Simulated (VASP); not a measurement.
# Ag: single point with PBE

The system is Ag.

```xyz
1
Lattice="0.0000 2.1453 2.1453 2.1453 0.0000 2.1453 2.1453 2.1453 0.0000" Properties=species:S:1:pos:R:3 pbc="T T T"
Ag    0.0000    0.0000    0.0000
```

This cell differs from its parent crystal: strain +0.050 along x and y, +0.050 along z.

| Quantity | Value |
| --- | --- |
| Program | VASP 6.6.1 |
| Task | single point |
| Functional | PBE |
| Potentials or basis | VASP PAW PBE potentials, release 64 (Ag) |
| Cutoff | 520 eV |
| k mesh | 20 × 20 × 20 |
| Occupations | gaussian, width 0.15 eV |
| Spin | no spin polarisation |
| Dipole correction | no |
| Further INCAR settings | ALGO = Fast; EDIFF = 1e-06; NBANDS = 12 |

The pressure is -6.9 GPa and the band gap on the k mesh is zero (an odd number of electrons rules out a gap without spin polarisation).

Levels at points of the mesh, in eV from the Fermi level:
```csv
k point,band 2,band 3,band 4,band 5,band 6,band 7,band 8,band 9,band 10,band 11
"(0.00, 0.00, 0.00)",-4.36,-4.36,-4.36,-3.57,-3.57,15.61,18.32,18.32,18.32,22.82
"(0.50, 0.00, 0.00)",-4.37,-4.37,-2.95,-2.95,-0.05,2.83,14.83,16.34,16.34,20.82
"(0.50, 0.50, 0.00)",-5.52,-2.98,-2.79,-2.79,1.71,5.65,9.90,9.90,15.41,15.51
```

Wall time 49 s on 1 thread of Intel(R) Xeon(R) Platinum 8375C CPU @ 2.90GHz (Ice Lake) (shared host), peak memory 0.18 GiB.

Caveat: the cell differs from its parent crystal (strain +0.050 along x and y, +0.050 along z); the cell stands under tension.
